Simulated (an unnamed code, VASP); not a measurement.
**Two plane-wave programs on SrTiO3**

INCAR

```
SYSTEM = SrTiO3
PREC = Accurate ; ENCUT = 600
EDIFF = 1E-6 ; ISMEAR = 0
SIGMA = 0.05 ; LREAL = .False.
LASPH = .True. ; NELM = 120
ALGO = Normal ; ISIF = 2
LWAVE = .False. ; LCHARG = .True.
GGA = PE ; LELF = .True.
LVHAR = .True. ; NBANDS = 28
ISYM = 0 ; GGA_COMPAT = .False.
```

The input KPOINTS:

```
Automatic mesh
0
Gamma
  8 8 8
  0 0 0
```

POSCAR

```
SrTiO3
1.0
    3.8773575147      0.0000000000      0.0000000000
    0.0000000000      3.8773575147      0.0000000000
    0.0000000000      0.0000000000      4.0544956752
Sr Ti O
1 1 3
Direct
    0.0000000000      0.0000000000      0.0000000000
    0.5000000000      0.5000000000      0.5000000000
    0.0000000000      0.5000000000      0.5000000000
    0.5000000000      0.0000000000      0.5000000000
    0.5000000000      0.5000000000      0.0000000000
```

Input for the unnamed code:

```yaml
crystal:
  lattice:
    - [3.8773575147, 0.0, 0.0]
    - [0.0, 3.8773575147, 0.0]
    - [0.0, 0.0, 4.0544956752]
  atoms:
    - { symbol: Sr, position: [0.0, 0.0, 0.0] }
    - { symbol: Ti, position: [0.5, 0.5, 0.5] }
    - { symbol: O, position: [0.0, 0.5, 0.5] }
    - { symbol: O, position: [0.5, 0.0, 0.5] }
    - { symbol: O, position: [0.5, 0.5, 0.0] }
  symmetry: { detect: false }
basis:
  ecutwfc: "44.1 Ry"
kpoints:
  mp_grid: { grid: [8, 8, 8] }
hamiltonian:
  xc: pbe
scf:
  occupations: { method: gaussian, width: 0.05 }
output:
  forces: true
  eigenvalues: true
  stress: true
```

Alike in both runs: task single point; functional PBE; k mesh 8 × 8 × 8; occupations gaussian, width 0.05 eV; no spin polarisation.

```csv
,VASP,unnamed code
version,VASP 6.6.1,unnamed code
potentials or method,"VASP PAW PBE potentials, release 64 (Sr_sv, Ti_sv, O)","scalar-relativistic, plane waves, PAW"
plane-wave cutoff (eV),600,600
valence electrons in the cell,40,40
```

VASP gave:

```
gap on the k mesh at the Fermi level (eV)                     : 1.73
pressure (GPa)                                                : 1.2
traceless stress, the component that is largest in VASP (GPa) : -6.14
```

Q: What did the unnamed code give for the same quantities?

A: gap on the k mesh at the Fermi level (eV): 1.76; pressure (GPa): 0.6; traceless stress, the component that is largest in VASP (GPa): -6.03.

The functional is the same, so the differences come from potentials, cutoffs and numerics.

Cost of the runs:

|  | unnamed code | VASP |
| --- | --- | --- |
| wall time | 14 s | not given |
| run on | 2 threads | 1 core |
| processor | Intel Xeon 6975P-C (Granite Rapids) | virtual AMD Turin |
| launch command | `dft run input.yaml --threads 2 --pin off --max-ram 5120MiB --backend cpu --events-out ev --progress --plain --runs-dir out` | `mpirun -np 1 vasp_std > vasp.out` |

Each run was timed once on a host shared with other jobs, which can slow it. A time includes anything else that the run computed. The unnamed code was a development build. These times show the scale of the cost.
